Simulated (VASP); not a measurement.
Input of a VASP 6.6.1 run:

File INCAR:

```
SYSTEM = Li3Pb
PREC = Accurate
ENCUT = 750
EDIFF = 1E-7
ISMEAR = 1
SIGMA = 0.05
LREAL = .FALSE.
LASPH = .TRUE.
NELM = 120
ALGO = Normal
ISIF = 3
LWAVE = .FALSE.
LCHARG = .FALSE.
IBRION = 2
NSW = 80
EDIFFG = -0.03
GGA_COMPAT = .FALSE.
NELMIN = 4
```

Contents of KPOINTS:

```
regular mesh
0
G
  5 5 5
  0 0 0
```

File POSCAR:

```
Li3Pb
1.0
    0.0000000000      3.3435000000      3.3435000000
    3.3435000000      0.0000000000      3.3435000000
    3.3435000000      3.3435000000      0.0000000000
Li Pb
3 1
Direct
    0.5000000000      0.5000000000      0.5000000000
    0.2500000000      0.2500000000      0.2500000000
    0.7500000000      0.7500000000      0.7500000000
    0.0000000000      0.0000000000      0.0000000000
```

Potentials or basis: VASP PAW LDA potentials, release 64 (Li_sv, Pb_d).

Launch:

```bash
$ cat potpaw_LDA.64/Li_sv/POTCAR potpaw_LDA.64/Pb_d/POTCAR > POTCAR
$ mpirun -np 1 vasp_std > vasp.out
```

(1) What does it give for the space group after relaxing (to 0.1 Å)?

(2) Estimate the band gap on the k mesh.

(3) Predict the relaxed cell.

Answers

(1) Fm-3m (No. 225).

(2) zero (an odd number of electrons rules out a gap without spin polarisation).

(3) a = 4.599 Å, b = 4.599 Å, c = 4.599 Å, α = 60.00°, β = 60.00°, γ = 60.00°.

Caveat: spin-orbit coupling is left out, which moves the levels of the heavy elements.

Run time: the LDA cell relaxation behind this (4 atoms in its input) took 88 s of wall time on one MPI rank of AMD EPYC 7R13. The host was shared, so the time is rough.
